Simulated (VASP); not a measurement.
# In (Pm-3m) in VASP: notebook

In is run at these levels: PBE; tasks: single point.

Everything below comes from runs of VASP 6.6.1. Logs are shortened: lines on timing, memory, paths and dates and some standing lists are left out, and cuts for length are marked.

**1. The cell of the first run**

The structure is cubic, space group Pm-3m (No. 221). Conventional cell: a = 3.024 Å, b = 3.024 Å, c = 3.024 Å, α = 90.00°, β = 90.00°, γ = 90.00°. Within 4.0 Å of In (site symmetry m-3m) lie 6 In at 3.02 Å.

**2. Single point, PBE (volume scaled by 0.9405)**

Input file INCAR:

```
ALGO = Normal
EDIFF = 1E-6
ENCUT = 520
GGA = PE
ISIF = 2
ISMEAR = -1
LASPH = T
LCHARG = F
LREAL = F
LWAVE = F
NBANDS = 12
NELM = 60
PREC = Accurate
SIGMA = 0.03
```

Input file KPOINTS:

```
k-points
0
Gamma
  12 12 12
```

Input file POSCAR:

```
In
1.0
    3.0243642388      0.0000000000      0.0000000000
    0.0000000000      3.0243642388      0.0000000000
    0.0000000000      0.0000000000      3.0243642388
In
1
Direct
    0.0000000000      0.0000000000      0.0000000000
```

Potentials or basis: VASP PAW PBE potentials, release 64 (In_d).

Run with:

```
> cat potpaw_PBE.64/In_d/POTCAR > POTCAR
> mpirun -np 1 vasp_std > vasp.out
```

OUTCAR:

```text
EDIFF = 1E-6
   ENCUT = 520
   GGA = PE
   ISIF = 2
   ISMEAR = -1
   LASPH = T
   LREAL = F
   NELM = 60
   PREC = Accurate

 ion  position               nearest neighbor table
   1  0.000  0.000  0.000-

  LATTYP: Found a simple cubic cell.
 ALAT       =     3.0243642388

  Lattice vectors:

 A1 = (   3.0243642388,   0.0000000000,   0.0000000000)
 A2 = (   0.0000000000,   3.0243642388,   0.0000000000)
 A3 = (   0.0000000000,   0.0000000000,   3.0243642388)

Analysis of symmetry for initial positions (statically):
=====================================================================
 Subroutine PRICEL returns:
 Original cell was already a primitive cell.

 Routine SETGRP: Setting up the symmetry group for a
 simple cubic supercell.

 Subroutine GETGRP returns: Found 48 space group operations
 (whereof 48 operations were pure point group operations)
 out of a pool of 48 trial point group operations.

The static configuration has the point symmetry O_h .

Analysis of symmetry for dynamics (positions and initial velocities):
=====================================================================
 Subroutine PRICEL returns:
 Original cell was already a primitive cell.

 Routine SETGRP: Setting up the symmetry group for a
 simple cubic supercell.

 Subroutine GETGRP returns: Found 48 space group operations
 (whereof 48 operations were pure point group operations)
 out of a pool of 48 trial point group operations.

The dynamic configuration has the point symmetry O_h .

 Subroutine INISYM returns: Found 48 space group operations
 (whereof 48 operations are pure point group operations),
 and found     1 'primitive' translations

----------------------------------------------------------------------------------------

                                     Primitive cell

  volume of cell :      27.6632

  direct lattice vectors                    reciprocal lattice vectors
     3.024364239  0.000000000  0.000000000     0.330648004  0.000000000  0.000000000
     0.000000000  3.024364239  0.000000000     0.000000000  0.330648004  0.000000000
     0.000000000  0.000000000  3.024364239     0.000000000  0.000000000  0.330648004

  length of vectors
     3.024364239  3.024364239  3.024364239     0.330648004  0.330648004  0.330648004

  position of ions in fractional coordinates (direct lattice)
     0.000000000  0.000000000  0.000000000

  ion indices of the primitive-cell ions
   primitive index   ion index
                 1           1

----------------------------------------------------------------------------------------

 KPOINTS: k-points

Automatic generation of k-mesh.
 Grid dimensions read from file:
 generate k-points for:   12   12   12

 Generating k-lattice:

  Cartesian coordinates                     Fractional coordinates (reciprocal lattice)
     0.027554000  0.000000000  0.000000000     0.083333333  0.000000000  0.000000000
     0.000000000  0.027554000  0.000000000     0.000000000  0.083333333  0.000000000
     0.000000000  0.000000000  0.027554000     0.000000000  0.000000000  0.083333333

  Length of vectors
     0.027554000  0.027554000  0.027554000

  Shift w.r.t. Gamma in fractional coordinates (k-lattice)
     0.000000000  0.000000000  0.000000000

 Subroutine IBZKPT returns following result:
 ===========================================

 Found     84 irreducible k-points:

 Following reciprocal coordinates:
            Coordinates               Weight
  0.000000  0.000000  0.000000      1.000000
  0.083333  0.000000  0.000000      6.000000
  0.166667  0.000000  0.000000      6.000000
  0.250000  0.000000  0.000000      6.000000
  0.333333  0.000000  0.000000      6.000000
  0.416667  0.000000  0.000000      6.000000
[... 16 lines left out ...]
  0.333333  0.333333  0.000000     12.000000
  0.416667  0.333333  0.000000     24.000000
 [... further k-points ...]
   k-points           NKPTS =     84   k-points in BZ     NKDIM =     84   number of bands    NBANDS=     12
   number of dos      NEDOS =    301   number of ions     NIONS =      1
   total plane-waves  NPLWV =  13824
   dimension x,y,z NGX =    24 NGY =   24 NGZ =   24
   dimension x,y,z NGXF=    48 NGYF=   48 NGZF=   48
   ions per type =               1
   NGX,Y,Z   is equivalent  to a cutoff of  13.19, 13.19, 13.19 a.u.
   NGXF,Y,Z  is equivalent  to a cutoff of  26.39, 26.39, 26.39 a.u.
 SYSTEM =  unknown system
   PREC   = accura    normal or accurate (medium, high low for compatibility)
   ISTART =      0    job   : 0-new  1-cont  2-samecut
   ICHARG =      2    charge: 1-file 2-atom 10-const
   ISPIN  =      1    spin polarized calculation?
   LNONCOLLINEAR =      F non collinear calculations
   LSORBIT =      F    spin-orbit coupling
   LASPH  =      T    aspherical Exc in radial PAW
   ENCUT  =  520.0 eV  38.22 Ry    6.18 a.u.   5.62  5.62  5.62*2*pi/ulx,y,z
   NELM   =     60;   NELMIN=  2; NELMDL= -5     # of ELM steps
   EDIFF  = 0.1E-05   stopping-criterion for ELM
   LREAL  =      F    real-space projection
   EDIFFG = 0.1E-04   stopping-criterion for IOM
   NSW    =      0    number of steps for IOM
   IBRION =     -1    ionic relax: 0-MD 1-quasi-New 2-CG
   NFREE  =      0    steps in history (QN), initial steepest desc. (CG)
   ISIF   =      2    stress and relaxation
   ISYM   =      2    0-nonsym 1-usesym 2-fastsym
   POTIM  = 0.5000    time-step for ionic-motion
   TEBEG  =    0.0;   TEEND  =   0.0 temperature during run
   PSTRESS=    0.0 pullay stress
   NELECT =      13.0000    total number of electrons
   NUPDOWN=      -1.0000    fix difference up-down
   EMIN   =  10.00;   EMAX   =-10.00  energy-range for DOS
   EFERMI =   0.00;   METHOD = LEGACY
   ISMEAR =    -1;   SIGMA  =   0.03  broadening in eV -4-tet -1-fermi 0-gaus
   EFERMI_NEDOS =   21; number of points for ismear=-14 and -15
   IALGO  =     38    algorithm
   IMIX   =      4    mixing-type and parameters
     AMIX     =   0.40;   BMIX     =  1.00
     AMIX_MAG =   1.60;   BMIX_MAG =  1.00
  volume/ion in A,a.u.               =      27.66       186.68
  Fermi-wavevector in a.u.,A,eV,Ry     =   1.272785  2.405216 22.041203  1.619983
  Thomas-Fermi vector in A             =   2.405645
   LORBIT       =      0    0 simple, 1 ext, 2 COOP (PROOUT), +10 PAW based schemes
   GGA     = PE    functional components
   LHFCALC =     F    Hartree Fock is set to
   AEXX    =    0.0000 exact exchange contribution
   IVDW    =     0    specifies the selected vdW correction
   LEPSILON=     F    determine dielectric tensor
   LRPA    =     F    only Hartree local field effects (RPA)
 non-spin polarized calculation
  energy-cutoff  :      520.00
  volume of cell :       27.66
 maximum number of plane-waves:       768
 NGX is ok and might be reduce to    24
   NGX = 11   NGY = 11   NGZ = 11

 number of electron      13.0000011 magnetization

 Free energy of the ion-electron system (eV)
  ---------------------------------------------------
  ext. energy  EPLUGINS =         0.00000000
  ---------------------------------------------------
  free energy    TOTEN  =        -2.45307408 eV

  energy without entropy =       -2.45216677  energy(sigma->0) =       -2.45262043

 E-fermi :   6.6808     XC(G=0):  -9.9131

 val. band max:        6.6301537721   @ k =   0.3333   0.1667   0.0833
 cond. band min:       6.8303549056   @ k =   0.5000   0.4167   0.2500
 fundamental gap:      0.2002011336
 Fermi energy:         6.6808157991

 k-point     1 :       0.0000    0.0000    0.0000
  band No.  band energies     occupation
      1      -8.2955      2.00000
      2      -8.2955      2.00000
      3      -7.5304      2.00000
      4      -7.5304      2.00000
      5      -7.5304      2.00000
      6      -2.4710      2.00000
      7      14.1554      0.00000
      8      14.1554      0.00000
      9      14.1554      0.00000
     10      17.3903      0.00000
     11      17.3903      0.00000
     12      18.6010      0.00000

 k-point     2 :       0.0833    0.0000    0.0000
  band No.  band energies     occupation
      1      -8.2922      2.00000
      2      -8.2596      2.00000
      3      -7.5448      2.00000
      4      -7.5448      2.00000
      5      -7.5291      2.00000
      6      -2.3509      2.00000
      7      12.6940      0.00000
      8      14.2953      0.00000
      9      14.2953      0.00000
     10      17.4590      0.00000
     11      18.0548      0.00000
     12      19.6221      0.00000

 k-point     3 :       0.1667    0.0000    0.0000
  band No.  band energies     occupation
      1      -8.2831      2.00000
      2      -8.1620      2.00000
      3      -7.5840      2.00000
      4      -7.5840      2.00000
      5      -7.5258      2.00000
      6      -1.9873      2.00000
      7      10.3888      0.00000
      8      14.7039      0.00000
      9      14.7039      0.00000
     10      17.6663      0.00000
     11      18.3664      0.00000
     12      22.2781      0.00000

 k-point     4 :       0.2500    0.0000    0.0000
  band No.  band energies     occupation
      1      -8.2705      2.00000
      2      -8.0305      2.00000
      3      -7.6370      2.00000
      4      -7.6370      2.00000
      5      -7.5213      2.00000
      6      -1.3737      2.00000
      7       8.1252      0.00000
      8      15.3462      0.00000
      9      15.3462      0.00000
     10      18.0148      0.00000
     11      18.6837      0.00000
     12      24.0557      0.00000

 k-point     5 :       0.3333    0.0000    0.0000
  band No.  band energies     occupation
      1      -8.2579      2.00000
      2      -7.9014      2.00000
      3      -7.6892      2.00000
      4      -7.6892      2.00000
      5      -7.5168      2.00000
      6      -0.5127      2.00000
      7       6.0419      2.00000
      8      16.1487      0.00000
      9      16.1487      0.00000
     10      18.5032      0.00000
     11      19.0749      0.00000
     12      22.6335      0.00000

 k-point     6 :       0.4167    0.0000    0.0000
  band No.  band energies     occupation
      1      -8.2487      2.00000
      2      -7.8084      2.00000
      3      -7.7271      2.00000
      4      -7.7271      2.00000
      5      -7.5135      2.00000
      6       0.5409      2.00000
      7       4.2406      2.00000
      8      16.9413      0.00000
      9      16.9413      0.00000
     10      19.1000      0.00000
     11      19.4716      0.00000
     12      21.4657      0.00000

 k-point     7 :       0.5000    0.0000    0.0000
  band No.  band energies     occupation
      1      -8.2453      2.00000
      2      -7.7748      2.00000
      3      -7.7409      2.00000
      4      -7.7409      2.00000
      5      -7.5123      2.00000
      6       1.2944      2.00000
      7       3.2357      2.00000
      8      17.3231      0.00000
      9      17.3231      0.00000
     10      19.5124      0.00000
     11      19.6642      0.00000
     12      20.8614      0.00000

 k-point     8 :       0.0833    0.0833    0.0000
  band No.  band energies     occupation
      1      -8.2728      2.00000
      2      -8.2393      2.00000
      3      -7.5599      2.00000
      4      -7.5444      2.00000
      5      -7.5426      2.00000
      6      -2.2309      2.00000
      7      12.7119      0.00000
      8      12.9364      0.00000
      9      14.4354      0.00000
     10      17.7945      0.00000
     11      19.1227      0.00000
     12      19.9788      0.00000
[... 166 lines left out ...]
 k-point    20 :       0.3333    0.2500    0.0000
  band No.  band energies     occupation
      1      -8.1091      2.00000
      2      -7.8454      2.00000
      3      -7.7178      2.00000
      4      -7.6765      2.00000
      5      -7.6192      2.00000
      6       0.5493      2.00000
      7       7.0415      0.00001
      8      10.0873      0.00000
      9      16.3008      0.00000
     10      17.4068      0.00000
     11      19.5522      0.00000
     12      23.5163      0.00000

 k-point    21 :       0.4167    0.2500    0.0000
  band No.  band energies     occupation
      1      -8.0928      2.00000
      2      -7.8944      2.00000
      3      -7.7133      2.00000
      4      -7.6192      2.00000
      5      -7.6150      2.00000
      6       1.5749      2.00000
      7       5.2877      2.00000
      8      10.9220      0.00000
      9      14.8236      0.00000
     10      18.2576      0.00000
     11      20.1480      0.00000
     12      22.5213      0.00000

 k-point    22 :       0.5000    0.2500    0.0000
  band No.  band energies     occupation
      1      -8.0874      2.00000
      2      -7.9123      2.00000
      3      -7.7268      2.00000
      4      -7.6135      2.00000
      5      -7.5826      2.00000
      6       2.2936      2.00000
      7       4.3195      2.00000
      8      11.4189      0.00000
      9      14.1148      0.00000
     10      18.6877      0.00000
     11      20.5392      0.00000
     12      21.9804      0.00000

 k-point    23 :       0.3333    0.3333    0.0000
  band No.  band energies     occupation
      1      -8.0687      2.00000
      2      -7.9203      2.00000
      3      -7.6724      2.00000
      4      -7.6672      2.00000
      5      -7.5915      2.00000
      6       1.3785      2.00000
      7       7.3245      0.00000
      8       8.4938      0.00000
      9      14.5212      0.00000
     10      18.2699      0.00000
     11      20.0978      0.00000
     12      23.2220      0.00000

 k-point    24 :       0.4167    0.3333    0.0000
  band No.  band energies     occupation
      1      -8.0464      2.00000
      2      -7.9742      2.00000
      3      -7.7064      2.00000
      4      -7.6650      2.00000
      5      -7.4915      2.00000
      6       2.3927      2.00000
      7       5.9836      2.00000
      8       8.8712      0.00000
      9      13.0846      0.00000
     10      19.1589      0.00000
     11      20.7392      0.00000
     12      22.5838      0.00000

 [... further k-points ...]
[... 5 lines left out ...]
  --------------------------------------------------------------------------------------
  -------------------------------------------------------------------------------------
  Total        0.3897872      0.3897872      0.3897872     -0.0000000     -0.0000000      0.0000000
  in kB       22.5754205     22.5754205     22.5754205     -0.0000000     -0.0000000      0.0000000
  external PRESSURE =      22.5754205 kB  Pullay stress =       0.0000000 kB

 VOLUME and BASIS-vectors are now :
 -----------------------------------------------------------------------------
  energy-cutoff  :      520.00
  volume of cell :       27.66
      direct lattice vectors                 reciprocal lattice vectors
     3.024364239  0.000000000  0.000000000     0.330648004  0.000000000  0.000000000
     0.000000000  3.024364239  0.000000000     0.000000000  0.330648004  0.000000000
     0.000000000  0.000000000  3.024364239     0.000000000  0.000000000  0.330648004

 POSITION                                       TOTAL-FORCE (eV/Angst)
 -----------------------------------------------------------------------------------
      0.00000      0.00000      0.00000         0.000000      0.000000      0.000000
 -----------------------------------------------------------------------------------
    total drift:                                0.000000     -0.000000      0.000000

  FREE ENERGIE OF THE ION-ELECTRON SYSTEM (eV)
  ---------------------------------------------------
  free  energy   TOTEN  =        -2.4530740847 eV

  energy  without entropy=       -2.4521667731  energy(sigma->0) =       -2.45262043
```

Run time: 5.8 s. Hardware: 1 thread of Intel Xeon 6975P-C (Granite Rapids), shared host; peak memory 0.15 GiB.

What came out:

| Quantity | Value |
| --- | --- |
| Free energy | -2.4531 eV |
| Pressure | 2.3 GPa |

Caveat: spin-orbit coupling is left out, which moves the levels of the heavy elements.

[end of part 1 of 2]
